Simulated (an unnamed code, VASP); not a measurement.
**Two plane-wave programs on LaH**

```
La H
1.0
     1.91620    1.10632    6.50235
    -1.91620    1.10632    6.50235
     0.00000   -2.21263    6.50235
La H
2 2
Cartesian
  0.0000 0.0000 17.8213
  0.0000 0.0000 1.6857
  0.0000 0.0000 12.2951
  0.0000 0.0000 7.2120
```

Change from the starting cell: species swapped into the TbBr type (R-3m, No. 166).

Alike in both runs: functional PBE; k mesh 7 × 7 × 7; occupations gaussian, width 0.2 eV; no spin polarisation.

The unnamed code relaxed the structure, and its values are those at the end. VASP's run is a single point on that final structure, the one shown.

|  | VASP | unnamed code |
| --- | --- | --- |
| version | VASP 6.6.1 | unnamed code |
| potentials or method | VASP PAW PBE potentials, release 64 (La, H) | scalar-relativistic, plane waves, PAW |
| plane-wave cutoff (eV) | 520 | 420 |
| valence electrons in the cell | 24 | 24 |

|  | VASP | unnamed code | unnamed code less VASP |
| --- | --- | --- | --- |
| gap on the k mesh at the Fermi level (eV) | none | none | - |
| pressure (GPa) | 0.2 | 0.2 | +0.03 |
| rms of the force components (eV/Å) | 0.027 | 0.027 | +0.0004 |

A gap of «none» marks a metal or a gap that the smearing closes. The functional is the same, so the differences come from potentials, cutoffs and numerics.

Spin-orbit coupling is off throughout.

How long it took:

- unnamed code: 94 s of wall time on 1 thread of an Arm Neoverse V1, started by `dft run input.yaml --threads 1 --pin off --max-ram 2560MiB --backend cpu --events-out ev --progress --plain --runs-dir out`.

Each time is that of a single run on a host shared with other jobs, which can slow it. The unnamed code's time covers its whole relaxation, of 15 steps. The unnamed code was a development build. These times show the scale of the cost.
